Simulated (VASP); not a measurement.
# SiC (Fm-3m) in VASP: settings compared, part 2 of 2

VASP 6.6.1.

## 3. Single point, r2SCAN

Contents of POSCAR:

```
SiC
1.0
    0.0000000000      2.1699330000      2.1699330000
    2.1699330000      0.0000000000      2.1699330000
    2.1699330000      2.1699330000      0.0000000000
Si C
1 1
Direct
    0.0000000000      0.0000000000      0.0000000000
    0.5000000000      0.5000000000      0.5000000000
```

Contents of INCAR.step1:

```
PREC     = Accurate       # precision mode
ENCUT    = 660            # plane-wave cutoff, eV
ISMEAR   = -1             # smearing method
SIGMA    = 0.1            # smearing width, eV
LREAL    = F              # projectors in reciprocal space
LASPH    = T              # aspherical terms in the spheres
NELM     = 120            # most SCF steps
NBANDS   = 11             # bands
GGA      = PE             # functional
ALGO     = Normal         # electronic algorithm
EDIFF    = 1E-5           # SCF threshold, eV
LWAVE    = T              # write WAVECAR
LCHARG   = F              # write CHGCAR
GGA_COMPAT= F
```

Contents of INCAR.step2:

```
PREC     = Accurate       # precision mode
ENCUT    = 660            # plane-wave cutoff, eV
EDIFF    = 1E-6           # SCF threshold, eV
ISMEAR   = -1             # smearing method
SIGMA    = 0.1            # smearing width, eV
LREAL    = F              # projectors in reciprocal space
LASPH    = T              # aspherical terms in the spheres
NELM     = 120            # most SCF steps
ALGO     = Normal         # electronic algorithm
ISIF     = 2              # what is computed and relaxed
LWAVE    = F              # write WAVECAR
LCHARG   = F              # write CHGCAR
METAGGA  = R2SCAN         # meta-GGA
LMIXTAU  = T            
NBANDS   = 11             # bands
ISTART   = 1            
GGA_COMPAT= F
```

Contents of KPOINTS:

```
regular mesh
0
Gamma
  7 7 7
```

Potentials or basis: VASP PAW PBE potentials, release 64 (Si, C).

Launch:

```
$ cat potpaw_PBE.64/Si/POTCAR potpaw_PBE.64/C/POTCAR > POTCAR
$ cp INCAR.step1 INCAR
$ mpirun -np 1 vasp_std > vasp.out
$ cp INCAR.step2 INCAR
$ mpirun -np 1 vasp_std > vasp.out
```

OUTCAR:

```text
PREC = Accurate
   ENCUT = 660
   EDIFF = 1E-6
   ISMEAR = -1
   LREAL = F
   LASPH = T
   NELM = 120
   ISIF = 2
   METAGGA = R2SCAN
   ISTART = 1

 ion  position               nearest neighbor table
   1  0.000  0.000  0.000-   2 2.17   2 2.17   2 2.17   2 2.17   2 2.17   2 2.17
   2  0.500  0.500  0.500-   1 2.17   1 2.17   1 2.17   1 2.17   1 2.17   1 2.17

  LATTYP: Found a face centered cubic cell.
 ALAT       =     4.3398660000

  Lattice vectors:

 A1 = (   0.0000000000,   2.1699330000,   2.1699330000)
 A2 = (   2.1699330000,   0.0000000000,   2.1699330000)
 A3 = (   2.1699330000,   2.1699330000,   0.0000000000)

Analysis of symmetry for initial positions (statically):
=====================================================================
 Subroutine PRICEL returns:
 Original cell was already a primitive cell.

 Routine SETGRP: Setting up the symmetry group for a
 face centered cubic supercell.

 Subroutine GETGRP returns: Found 48 space group operations
 (whereof 48 operations were pure point group operations)
 out of a pool of 48 trial point group operations.

The static configuration has the point symmetry O_h .

Analysis of symmetry for dynamics (positions and initial velocities):
[... 166 lines left out ...]
      4       9.3890      0.70704
      5      13.9377      0.00000
      6      18.7455      0.00000
      7      18.7455      0.00000
      8      18.7455      0.00000
      9      20.5160      0.00000
     10      20.5160      0.00000
     11      20.5160      0.00000
[... 253 lines left out ...]
 k-point    20 :      -0.2857    0.4286    0.1429
  band No.  band energies     occupation
      1      -1.5919      2.00000
      2       1.6339      2.00000
      3       2.3903      2.00000
      4       4.7045      2.00000
      5      12.3717      0.00000
      6      16.4712      0.00000
      7      18.7807      0.00000
      8      20.4424      0.00000
      9      22.7485      0.00000
     10      24.4855      0.00000
     11      30.2392      0.00000

------------------------ aborting loop because EDIFF is reached ----------------------------------------

  FORCE on cell =-STRESS in cart. coord.  units (eV):
  Direction    XX          YY          ZZ          XY          YZ          ZX
  --------------------------------------------------------------------------------------
  -------------------------------------------------------------------------------------
  Total       -4.5864732     -4.5864732     -4.5864732      0.0000000      0.0000000      0.0000000
  in kB     -359.6006563   -359.6006563   -359.6006563      0.0000000      0.0000000      0.0000000
  external PRESSURE =    -359.6006563 kB  Pullay stress =       0.0000000 kB

 VOLUME and BASIS-vectors are now :
 -----------------------------------------------------------------------------
  energy-cutoff  :      660.00
  volume of cell :       20.43
      direct lattice vectors                 reciprocal lattice vectors
     0.000000000  2.169933000  2.169933000    -0.230421861  0.230421861  0.230421861
     2.169933000  0.000000000  2.169933000     0.230421861 -0.230421861  0.230421861
     2.169933000  2.169933000  0.000000000     0.230421861  0.230421861 -0.230421861

 POSITION                                       TOTAL-FORCE (eV/Angst)
 -----------------------------------------------------------------------------------
      0.00000      0.00000      0.00000        -0.000000      0.000000     -0.000000
      2.16993      2.16993      2.16993         0.000000     -0.000000      0.000000
 -----------------------------------------------------------------------------------
    total drift:                                0.000000      0.000000      0.000000

  FREE ENERGIE OF THE ION-ELECTRON SYSTEM (eV)
  ---------------------------------------------------
  free  energy   TOTEN  =       -17.1139167133 eV

  energy  without entropy=      -17.1005399111  energy(sigma->0) =      -17.10722831
```

OUTCAR.step1:

```text
PREC = Accurate
   ENCUT = 660
   ISMEAR = -1
   LREAL = F
   LASPH = T
   NELM = 120
[... 492 lines left out ...]
 -----------------------------------------------------------------------------------
      0.00000      0.00000      0.00000        -0.000000     -0.000000      0.000000
      2.16993      2.16993      2.16993         0.000000      0.000000     -0.000000
 -----------------------------------------------------------------------------------
    total drift:                                0.000000      0.000000      0.000000

  FREE ENERGIE OF THE ION-ELECTRON SYSTEM (eV)
  ---------------------------------------------------
  free  energy   TOTEN  =       -13.1461729286 eV

  energy  without entropy=      -13.1282630811  energy(sigma->0) =      -13.13721800
```

It took 24 s on 1 thread of Intel Xeon Platinum 8259CL at 2.50GHz (Skylake/Cascade Lake), shared host; peak memory 0.15 GiB.

Results:

| Item | Value |
| --- | --- |
| Free energy | -17.1139 eV |
| Pressure | -36.0 GPa |
| Band gap on the k mesh | zero (bands 4 and 5 overlap by 1.99 eV) |

Levels at points of the mesh, in eV from the Fermi level:
| k point | band 2 | band 3 | band 4 | band 5 | band 6 | band 7 |
| --- | --- | --- | --- | --- | --- | --- |
| (0.00, 0.00, 0.00) | 0.06 | 0.06 | 0.06 | 4.61 | 9.42 | 9.42 |

Caveat: the cell stands under tension; the PAW data sets were made with another functional, which shifts forces and pressure a little.

## 4. Single point, r2SCAN

POSCAR is that of step 3.

Contents of INCAR.step1:

```
PREC = Accurate ; ENCUT = 660
ISMEAR = -1 ; SIGMA = 0.01
LREAL = False ; LASPH = True
NELM = 120 ; NBANDS = 11
GGA = PE ; ALGO = Normal
EDIFF = 1E-5 ; LWAVE = True
LCHARG = False ; GGA_COMPAT = False
```

Contents of INCAR.step2:

```
PREC = Accurate ; ENCUT = 660
EDIFF = 1E-6 ; ISMEAR = -1
SIGMA = 0.01 ; LREAL = False
LASPH = True ; NELM = 120
ALGO = Normal ; ISIF = 2
LWAVE = False ; LCHARG = True
METAGGA = R2SCAN ; LMIXTAU = True
LELF = True ; LVHAR = True
NBANDS = 11 ; ISTART = 1
GGA_COMPAT = False
```

Contents of KPOINTS:

```
Automatic mesh
0
Gamma
  7 7 7
```

Launch:

```
$ cat potpaw_PBE.64/Si/POTCAR potpaw_PBE.64/C/POTCAR > POTCAR
$ cp INCAR.step1 INCAR
$ mpirun -np 1 vasp_std > vasp.out
$ cp INCAR.step2 INCAR
$ mpirun -np 1 vasp_std > vasp.out
```

Run time: 28 s. Hardware: 1 thread of Intel Xeon Platinum 8259CL at 2.50GHz (Skylake/Cascade Lake), shared host; peak memory 0.15 GiB.

It converged, with:

```
Free energy            : -17.1073 eV
Pressure               : -36.1 GPa
Band gap on the k mesh : zero (bands 4 and 5 overlap by 2.00 eV)
```

Levels at points of the mesh, in eV from the Fermi level:
```tsv
k point	band 1	band 2	band 3	band 4	band 5	band 6	band 7	band 8
(0.00, 0.00, 0.00)	-16.92	0.16	0.16	0.16	4.71	9.52	9.52	9.52
```

Caveat: the cell stands under tension; the PAW data sets were made with another functional, which shifts forces and pressure a little.

## 5. Single point, r2SCAN

POSCAR is that of step 4.

Contents of INCAR.step1:

```
PREC = Accurate ; ENCUT = 660
ISMEAR = -1 ; SIGMA = 0.1
LREAL = F ; LASPH = T
NELM = 120 ; ISYM = 0
NBANDS = 11 ; GGA = PE
ALGO = Normal ; EDIFF = 1E-5
LWAVE = T ; LCHARG = F
GGA_COMPAT = F
```

Contents of INCAR.step2:

```
PREC = Accurate ; ENCUT = 660
EDIFF = 1E-6 ; ISMEAR = -1
SIGMA = 0.1 ; LREAL = F
LASPH = T ; NELM = 120
ALGO = Normal ; ISIF = 2
LWAVE = F ; LCHARG = F
METAGGA = R2SCAN ; LMIXTAU = T
ISYM = 0 ; NBANDS = 11
ISTART = 1 ; GGA_COMPAT = F
```

Contents of KPOINTS:

```
regular mesh
0
Gamma
  7 7 7
```

Launch:

```
$ cat potpaw_PBE.64/Si/POTCAR potpaw_PBE.64/C/POTCAR > POTCAR
$ cp INCAR.step1 INCAR
$ mpirun -np 1 vasp_std > vasp.out
$ cp INCAR.step2 INCAR
$ mpirun -np 1 vasp_std > vasp.out
```

Run time: 3.8 min. Hardware: 1 thread of Intel Xeon Platinum 8259CL at 2.50GHz (Skylake/Cascade Lake), shared host; peak memory 0.19 GiB.

The run converged. Its results:

```
Free energy            : -17.1139 eV
Pressure               : -36.0 GPa
Band gap on the k mesh : zero (bands 4 and 5 overlap by 1.99 eV)
```

Levels at points of the mesh, in eV from the Fermi level:
```
           k point  band 1  band 2  band 3  band 4  band 5  band 6  band 7  band 8  band 9
(0.00, 0.00, 0.00)  -17.02    0.06    0.06    0.06    4.61    9.42    9.42    9.42   11.19
```

Caveat: the cell stands under tension; the PAW data sets were made with another functional, which shifts forces and pressure a little.

## 6. Overview

| level | cutoff (eV) | smearing | gap on the mesh (eV) | pressure (GPa) |
| --- | --- | --- | --- | --- |
| PBE | 600 | fermi-dirac 0.1 eV | none | -31.9 |
| r2SCAN | 660 | fermi-dirac 0.1 eV | none | -36.0 |
| r2SCAN | 660 | fermi-dirac 0.01 eV | none | -36.1 |

Alike in all rows: task single point; potentials or basis VASP PAW PBE potentials, release 64 (Si, C); no spin polarisation; cell as given; k mesh 7 × 7 × 7.

The pressure there spans -36.1 GPa (r2SCAN) to -31.9 GPa (PBE); a positive pressure means that this level wants a larger cell, a negative one a smaller.

Caveats: the cell stands under tension; the PAW data sets were made with another functional, which shifts forces and pressure a little (at least some runs).

Total energies depend on the potentials used, so only differences within one code and one set of settings carry meaning.
